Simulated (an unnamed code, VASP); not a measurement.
HfC: VASP beside the unnamed code

```
Hf C
1.0
     0.00000    2.28641    2.28641
     2.28641    0.00000    2.28641
     2.28641    2.28641    0.00000
Hf C
1 1
Direct
  0.00000 0.00000 0.00000
  0.50000 0.50000 0.50000
```

Alike in both runs: functional LDA; k mesh 8 × 8 × 8; occupations gaussian, width 0.1 eV; no spin polarisation.

The unnamed code relaxed the structure, and its values are those at the end. VASP's run is a single point on that final structure, the one shown.

```csv
,VASP,unnamed code
version,VASP 6.6.1,unnamed code
potentials or method,"VASP PAW LDA potentials, release 64 (Hf_pv, C), cutoff 600 eV","scalar-relativistic, plane waves, PAW"
valence electrons in the cell,14,30
```

VASP gave:

| Item | Value |
| --- | --- |
| gap on the k mesh at the Fermi level (eV) | none |
| pressure (GPa) | 0.5 |

**Question.** Which values does the unnamed code return?

**Answer.** gap on the k mesh at the Fermi level (eV): none; pressure (GPa): 0.0.

LDA's correlation is that of Perdew and Zunger in VASP and of Perdew and Wang (1992) in the unnamed code. A gap of «none» marks a metal or a gap that the smearing closes. VASP's potentials hold 14 valence electrons a cell and the unnamed code's 30, so a difference there can come from the potentials and not from the codes.

Spin-orbit coupling is off throughout.

Cost of the runs:

|  | VASP | unnamed code |
| --- | --- | --- |
| wall time | not given | 5.5 s |
| run on | 1 core | 2 threads |
| processor | Intel Xeon Platinum 8488C (Sapphire Rapids) | Intel Xeon Platinum 8488C (Sapphire Rapids) |
| launch command | `mpirun -np 1 vasp_std > vasp.out` | `dft run input.yaml --threads 2 --pin off --max-ram 5120MiB --backend cpu --events-out ev --progress --plain --runs-dir out` |

Each time is that of a single run on a host shared with other jobs, which can slow it. The unnamed code's time covers its whole relaxation, of 6 steps. The unnamed code was a development build.
